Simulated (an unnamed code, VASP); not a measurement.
# MgGeSb2: VASP beside the unnamed code

Contents of INCAR:

```
PREC = Accurate
ENCUT = 600
EDIFF = 1E-6
ISMEAR = -1
SIGMA = 0.02
LREAL = False
LASPH = True
NELM = 120
ALGO = Normal
ISIF = 2
LWAVE = False
LCHARG = False
GGA = PE
NBANDS = 21
GGA_COMPAT = False
```

The input KPOINTS:

```
Automatic mesh
0
Gamma
  6 6 6
```

POSCAR

```
MgGeSb2
1.0
    2.2592445175      1.3043754304      7.4456206512
   -2.2592445175      1.3043754304      7.4456206512
    0.0000000000     -2.6087508607      7.4456206512
Mg Ge Sb
1 1 2
Direct
    1.0052006869      0.0052006869      0.0052006869
    0.4939006167      0.4939006167      0.4939006167
    0.3762122640      0.3762122640      0.3762122640
    0.8746864324      0.8746864324      0.8746864324
```

Input for the unnamed code:

```yaml
crystal:
  lattice:
    - [2.2592445175, 1.3043754304, 7.4456206512]
    - [-2.2592445175, 1.3043754304, 7.4456206512]
    - [0.0, -2.6087508607, 7.4456206512]
  atoms:
    - { symbol: Mg, position: [1.0052006869, 0.0052006869, 0.0052006869] }
    - { symbol: Ge, position: [0.4939006167, 0.4939006167, 0.4939006167] }
    - { symbol: Sb, position: [0.376212264, 0.376212264, 0.376212264] }
    - { symbol: Sb, position: [0.8746864324, 0.8746864324, 0.8746864324] }
kpoints:
  mp_grid: { grid: [6, 6, 6] }
hamiltonian:
  xc: pbe
scf:
  occupations: { method: fermi_dirac, width: 0.02 }
  n_extra_bands: 5
output:
  forces: true
  stress: true
  eigenvalues: true
```

Alike in both runs: task single point; functional PBE; k mesh 6 × 6 × 6; occupations fermi-dirac, width 0.02 eV; no spin polarisation.

|  | VASP | unnamed code |
| --- | --- | --- |
| version | VASP 6.6.1 | unnamed code |
| potentials or method | VASP PAW PBE potentials, release 64 (Mg, Ge_d, Sb) | plane waves, PAW |
| plane-wave cutoff (eV) | 600 | 420 |
| valence electrons in the cell | 26 | 54 |

|  | VASP | unnamed code | unnamed code less VASP |
| --- | --- | --- | --- |
| pressure (GPa) | 0.1 | 0.0 | -0.05 |
| rms of the force components (eV/Å) | 0.008 | 0.000 | -0.0076 |

Atom by atom the forces differ by 0.008 eV/Å (rms over components). The functional is the same, so the differences come from potentials, cutoffs and numerics. VASP's potentials hold 26 valence electrons a cell and the unnamed code's 54, so a difference there can come from the potentials and not from the codes.

Neither program's run includes spin-orbit coupling.

Run times:

- unnamed code: 6.7 s of wall time on 2 threads of an Arm Neoverse V1, started by `dft run input.yaml --threads 2 --pin off --max-ram 2764MiB --backend cpu --events-out ev --progress --plain --runs-dir out`.

Each run was timed once on a host shared with other jobs, which can slow it. A run may also have computed things that aren't shown. The unnamed code was a development build.
